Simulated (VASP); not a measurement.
# Si (a cell with a defect) in VASP: single point with PBE

Aim: the single point of Si (a cell with a defect) with PBE.

Program: VASP 6.6.1. These are calculated values, not measurements. Logs are shortened: lines on timing, memory, paths and dates and some standing lists are left out, and cuts for length are marked.

**1. The cell of the first run**

The cell holds a defect, 17 atoms: a = 7.679 Å, b = 7.679 Å, c = 7.679 Å, α = 60.00°, β = 60.00°, γ = 60.00°.

**2. Single point, PBE**

Contents of INCAR:

```
ALGO = Normal ; EDIFF = 1E-6
ENCUT = 400 ; GGA = PE
GGA_COMPAT = F ; ISIF = 2
ISMEAR = 0 ; LASPH = T
LCHARG = T ; LELF = T
LREAL = F ; LVHAR = T
LWAVE = F ; NBANDS = 48
NELM = 120 ; PREC = Accurate
SIGMA = 0.02
```

Contents of KPOINTS:

```
k-points
0
Gamma
  2 2 2
```

Contents of POSCAR:

```
Si
1.0
    0.0000000000      5.4300000000      5.4300000000
    5.4300000000      0.0000000000      5.4300000000
    5.4300000000      5.4300000000      0.0000000000
Si
17
Direct
    0.0113197974      0.0108122468     -0.0262897790
    0.1285231123      0.1280450276      0.1112406077
   -0.0221733886     -0.0225737569      0.4795879374
    0.1048626151      0.1043615101      0.6065922652
    0.0141879374      0.4985936464      0.0007908840
    0.1493532228      0.6167174954      0.1189344383
    0.0113162983      0.4714789134      0.5130253223
    0.1284677716      0.6090681400      0.6302436464
    0.4990674954      0.0136892265      0.0008238490
    0.6172201657      0.1488579190      0.1189341621
    0.4719797422      0.0108171271      0.5130355433
    0.6094802026      0.1280315838      0.6302837017
    0.5183741252      0.5178785451      0.0200910681
    0.6443767956      0.6438828729      0.1461858195
    0.4990112339      0.4985721915      0.5159917127
    0.6172184162      0.6167139963      0.6510725599
    0.8168153775      0.8163186924      0.3185494475
```

Potentials or basis: VASP PAW PBE potentials, release 64 (Si).

The run is started by

```sh
> cat potpaw_PBE.64/Si/POTCAR > POTCAR
> mpirun -np 1 vasp_std > vasp.out
```

OUTCAR:

```text
EDIFF = 1E-6
   ENCUT = 400
   GGA = PE
   ISIF = 2
   ISMEAR = 0
   LASPH = T
   LREAL = F
   NELM = 120
   PREC = Accurate

 ion  position               nearest neighbor table
   1  0.011  0.011  0.974-   4 2.33   2 2.33  17 2.41   6 2.47  10 2.47
   2  0.129  0.128  0.111-   9 2.33   5 2.33   1 2.33   3 2.34
   3  0.978  0.977  0.480-  12 2.34   2 2.34   8 2.34   4 2.39  17 3.03
   4  0.105  0.104  0.607-   7 2.33  11 2.33   1 2.33   3 2.39
   5  0.014  0.499  0.001-   2 2.33   8 2.33   6 2.33  14 2.34
   6  0.149  0.617  0.119-   5 2.33  13 2.34  17 2.40   7 2.47   1 2.47
   7  0.011  0.471  0.513-   4 2.33   8 2.33  17 2.41   6 2.47  16 2.47
   8  0.128  0.609  0.630-  15 2.33   5 2.33   7 2.33   3 2.34
   9  0.499  0.014  0.001-  12 2.33   2 2.33  10 2.33  14 2.34
  10  0.617  0.149  0.119-   9 2.33  13 2.34  17 2.40   1 2.47  11 2.47
  11  0.472  0.011  0.513-   4 2.33  12 2.33  17 2.41  10 2.47  16 2.47
  12  0.609  0.128  0.630-  15 2.33   9 2.33  11 2.33   3 2.34
  13  0.518  0.518  0.020-  16 2.34  10 2.34   6 2.34  14 2.37
  14  0.644  0.644  0.146-   9 2.34  15 2.34   5 2.34  13 2.37
  15  0.499  0.499  0.516-  12 2.33   8 2.33  16 2.33  14 2.34
  16  0.617  0.617  0.651-  15 2.33  13 2.34  17 2.40   7 2.47  11 2.47
  17  0.817  0.816  0.319-  16 2.40  10 2.40   6 2.40   7 2.41  11 2.41   1 2.41   3 3.03

  LATTYP: Found a face centered cubic cell.
 ALAT       =    10.8600000000

  Lattice vectors:

 A1 = (   0.0000000000,   5.4300000000,   5.4300000000)
 A2 = (   5.4300000000,   0.0000000000,   5.4300000000)
 A3 = (   5.4300000000,   5.4300000000,   0.0000000000)

Analysis of symmetry for initial positions (statically):
=====================================================================
 Subroutine PRICEL returns:
 Original cell was already a primitive cell.

 Routine SETGRP: Setting up the symmetry group for a
 face centered cubic supercell.

 Subroutine GETGRP returns: Found  1 space group operations
 (whereof  1 operations were pure point group operations)
 out of a pool of 48 trial point group operations.

The static configuration has the point symmetry C_1 .

Analysis of symmetry for dynamics (positions and initial velocities):
=====================================================================
 Subroutine PRICEL returns:
 Original cell was already a primitive cell.

 Routine SETGRP: Setting up the symmetry group for a
 face centered cubic supercell.

 Subroutine GETGRP returns: Found  1 space group operations
 (whereof  1 operations were pure point group operations)
 out of a pool of 48 trial point group operations.

The dynamic configuration has the point symmetry C_1 .

 Subroutine INISYM returns: Found  1 space group operations
 (whereof  1 operations are pure point group operations),
 and found     1 'primitive' translations

----------------------------------------------------------------------------------------

                                     Primitive cell

  volume of cell :     320.2060

  direct lattice vectors                    reciprocal lattice vectors
     0.000000000  5.430000000  5.430000000    -0.092081031  0.092081031  0.092081031
     5.430000000  0.000000000  5.430000000     0.092081031 -0.092081031  0.092081031
     5.430000000  5.430000000  0.000000000     0.092081031  0.092081031 -0.092081031

  length of vectors
     7.679179644  7.679179644  7.679179644     0.159489025  0.159489025  0.159489025

  position of ions in fractional coordinates (direct lattice)
     0.011319797  0.010812247  0.973710221
     0.128523112  0.128045028  0.111240608
     0.977826611  0.977426243  0.479587937
     0.104862615  0.104361510  0.606592265
     0.014187937  0.498593646  0.000790884
     0.149353223  0.616717495  0.118934438
[... 9 lines left out ...]
     0.617218416  0.616713996  0.651072560
     0.816815377  0.816318692  0.318549447

  ion indices of the primitive-cell ions
   primitive index   ion index
                 1           1
                 2           2
                 3           3
                 4           4
                 5           5
                 6           6
[... 9 lines left out ...]
                16          16
                17          17

----------------------------------------------------------------------------------------

 KPOINTS: k-points

Automatic generation of k-mesh.
 Grid dimensions read from file:
 generate k-points for:    2    2    2

 Generating k-lattice:

  Cartesian coordinates                     Fractional coordinates (reciprocal lattice)
    -0.046040516  0.046040516  0.046040516     0.500000000  0.000000000  0.000000000
     0.046040516 -0.046040516  0.046040516     0.000000000  0.500000000  0.000000000
     0.046040516  0.046040516 -0.046040516     0.000000000  0.000000000  0.500000000

  Length of vectors
     0.079744512  0.079744512  0.079744512

  Shift w.r.t. Gamma in fractional coordinates (k-lattice)
     0.000000000  0.000000000  0.000000000

 Subroutine IBZKPT returns following result:
 ===========================================

 Found      8 irreducible k-points:

 Following reciprocal coordinates:
            Coordinates               Weight
  0.000000  0.000000  0.000000      1.000000
  0.500000  0.000000  0.000000      1.000000
  0.000000  0.500000  0.000000      1.000000
  0.000000  0.000000  0.500000      1.000000
  0.500000  0.500000  0.500000      1.000000
  0.500000  0.500000  0.000000      1.000000
  0.000000  0.500000  0.500000      1.000000
  0.500000  0.000000  0.500000      1.000000
   k-points           NKPTS =      8   k-points in BZ     NKDIM =      8   number of bands    NBANDS=     48
   number of dos      NEDOS =    301   number of ions     NIONS =     17
   total plane-waves  NPLWV = 125000
   dimension x,y,z NGX =    50 NGY =   50 NGZ =   50
   dimension x,y,z NGXF=   100 NGYF=  100 NGZF=  100
   ions per type =              17
   NGX,Y,Z   is equivalent  to a cutoff of  10.82, 10.82, 10.82 a.u.
   NGXF,Y,Z  is equivalent  to a cutoff of  21.65, 21.65, 21.65 a.u.
 SYSTEM =  unknown system
   PREC   = accura    normal or accurate (medium, high low for compatibility)
   ISTART =      0    job   : 0-new  1-cont  2-samecut
   ICHARG =      2    charge: 1-file 2-atom 10-const
   ISPIN  =      1    spin polarized calculation?
   LNONCOLLINEAR =      F non collinear calculations
   LSORBIT =      F    spin-orbit coupling
   LASPH  =      T    aspherical Exc in radial PAW
   ENCUT  =  400.0 eV  29.40 Ry    5.42 a.u.  12.52 12.52 12.52*2*pi/ulx,y,z
   NELM   =    120;   NELMIN=  2; NELMDL= -5     # of ELM steps
   EDIFF  = 0.1E-05   stopping-criterion for ELM
   LREAL  =      F    real-space projection
   EDIFFG = 0.1E-04   stopping-criterion for IOM
   NSW    =      0    number of steps for IOM
   IBRION =     -1    ionic relax: 0-MD 1-quasi-New 2-CG
   NFREE  =      0    steps in history (QN), initial steepest desc. (CG)
   ISIF   =      2    stress and relaxation
   ISYM   =      2    0-nonsym 1-usesym 2-fastsym
   POTIM  = 0.5000    time-step for ionic-motion
   TEBEG  =    0.0;   TEEND  =   0.0 temperature during run
   PSTRESS=    0.0 pullay stress
   NELECT =      68.0000    total number of electrons
   NUPDOWN=      -1.0000    fix difference up-down
   EMIN   =  10.00;   EMAX   =-10.00  energy-range for DOS
   EFERMI =   0.00;   METHOD = LEGACY
   ISMEAR =     0;   SIGMA  =   0.02  broadening in eV -4-tet -1-fermi 0-gaus
   EFERMI_NEDOS =   21; number of points for ismear=-14 and -15
   IALGO  =     38    algorithm
   IMIX   =      4    mixing-type and parameters
     AMIX     =   0.40;   BMIX     =  1.00
     AMIX_MAG =   1.60;   BMIX_MAG =  1.00
  volume/ion in A,a.u.               =      18.84       127.11
  Fermi-wavevector in a.u.,A,eV,Ry     =   0.976715  1.845724 12.979587  0.953973
  Thomas-Fermi vector in A             =   2.107356
   LORBIT       =      0    0 simple, 1 ext, 2 COOP (PROOUT), +10 PAW based schemes
   GGA     = PE    functional components
   LHFCALC =     F    Hartree Fock is set to
   AEXX    =    0.0000 exact exchange contribution
   IVDW    =     0    specifies the selected vdW correction
   LEPSILON=     F    determine dielectric tensor
   LRPA    =     F    only Hartree local field effects (RPA)
 non-spin polarized calculation
 Gauss-broadening in eV      SIGMA  =   0.02
  energy-cutoff  :      400.00
  volume of cell :      320.21
 maximum number of plane-waves:      5817
   NGX = 25   NGY = 25   NGZ = 25

 number of electron      68.0000001 magnetization

 Free energy of the ion-electron system (eV)
  ---------------------------------------------------
  ext. energy  EPLUGINS =         0.00000000
  ---------------------------------------------------
  free energy    TOTEN  =       -87.67429513 eV

  energy without entropy =      -87.67426680  energy(sigma->0) =      -87.67428097

 E-fermi :   6.6915     XC(G=0):  -9.6935

 val. band max:        6.6485034257   @ k =   0.5000   0.5000   0.5000
 cond. band min:       6.7373490424   @ k =   0.0000   0.0000   0.0000
 fundamental gap:      0.0888456168
 Fermi energy:         6.6915345360

 k-point     1 :       0.0000    0.0000    0.0000
  band No.  band energies     occupation
      1      -6.2123      2.00000
      2      -3.8665      2.00000
      3      -3.6336      2.00000
      4      -3.6335      2.00000
      5      -3.3613      2.00000
      6      -2.5214      2.00000
[... 38 lines left out ...]
     45       8.7205      0.00000
     46       8.8448      0.00000

 k-point     2 :       0.5000    0.0000    0.0000
  band No.  band energies     occupation
      1      -5.7336      2.00000
      2      -4.9993      2.00000
      3      -3.5701      2.00000
      4      -3.4421      2.00000
      5      -3.1830      2.00000
      6      -3.0132      2.00000
[... 286 lines left out ...]
 k-point     8 :       0.5000    0.0000    0.5000
  band No.  band energies     occupation
      1      -5.6052      2.00000
      2      -4.6941      2.00000
      3      -4.0716      2.00000
      4      -3.8806      2.00000
      5      -3.7853      2.00000
      6      -3.5908      2.00000
[... 38 lines left out ...]
     45      10.3788      0.00000
     46      10.4272      0.00000
 [bands above 46 left out]

------------------------ aborting loop because EDIFF is reached ----------------------------------------

  FORCE on cell =-STRESS in cart. coord.  units (eV):
  Direction    XX          YY          ZZ          XY          YZ          ZX
  --------------------------------------------------------------------------------------
  -------------------------------------------------------------------------------------
  Total        9.1350359      9.1353901      9.1355593     -0.7945941     -0.7954176     -0.7959096
  in kB       45.7079091     45.7096813     45.7105282     -3.9758174     -3.9799378     -3.9823996
  external PRESSURE =      45.7093729 kB  Pullay stress =       0.0000000 kB

 VOLUME and BASIS-vectors are now :
 -----------------------------------------------------------------------------
  energy-cutoff  :      400.00
  volume of cell :      320.21
      direct lattice vectors                 reciprocal lattice vectors
     0.000000000  5.430000000  5.430000000    -0.092081031  0.092081031  0.092081031
     5.430000000  0.000000000  5.430000000     0.092081031 -0.092081031  0.092081031
     5.430000000  5.430000000  0.000000000     0.092081031  0.092081031 -0.092081031

 POSITION                                       TOTAL-FORCE (eV/Angst)
 -----------------------------------------------------------------------------------
      5.34596      5.34871      0.12018        -0.000291     -0.000620     -0.001229
      1.29932      1.30192      1.39316        -0.001455     -0.001843      0.000999
      7.91159      7.91376     10.61702        -0.006588     -0.004958     -0.006063
      3.86048      3.86320      1.13609        -0.001552     -0.001600     -0.001768
      2.71166      0.08134      2.78440         0.000603      0.001562      0.001302
      3.99459      1.45680      4.15976         0.008547     -0.003211     -0.002964
[... 9 lines left out ...]
      6.88408      6.88682      6.70025        -0.002528     -0.002912      0.008460
      6.16233      6.16503      8.86792         0.015693      0.015159      0.016018
 -----------------------------------------------------------------------------------
    total drift:                               -0.000047     -0.000091      0.000257

  FREE ENERGIE OF THE ION-ELECTRON SYSTEM (eV)
  ---------------------------------------------------
  free  energy   TOTEN  =       -87.6742951279 eV

  energy  without entropy=      -87.6742668034  energy(sigma->0) =      -87.67428097
```

Wall time 1.7 min (1 thread of Intel Xeon 8481C, shared host); peak memory 0.34 GiB.

Results:

| Quantity | Value |
| --- | --- |
| Free energy | -87.6743 eV |
| Pressure | 4.6 GPa |
| Largest force | 0.027 eV/Å |
| Band gap on the k mesh | 0.09 eV |

Forces on the atoms (eV/Å):
```
Si   0.000 -0.001 -0.001
Si  -0.001 -0.002  0.001
Si  -0.007 -0.005 -0.006
Si  -0.002 -0.002 -0.002
Si   0.001  0.002  0.001
Si   0.009 -0.003 -0.003
Si   0.000 -0.001 -0.001
Si  -0.001  0.002 -0.001
Si   0.002  0.001  0.002
Si  -0.003  0.009 -0.003
Si  -0.001 -0.001 -0.001
Si   0.001 -0.002 -0.002
Si  -0.007 -0.007 -0.007
Si  -0.004 -0.003 -0.003
Si   0.001  0.001  0.001
Si  -0.003 -0.003  0.008
Si   0.016  0.015  0.016
```

Caveat: the k points lie up to 0.50 Å⁻¹ apart.
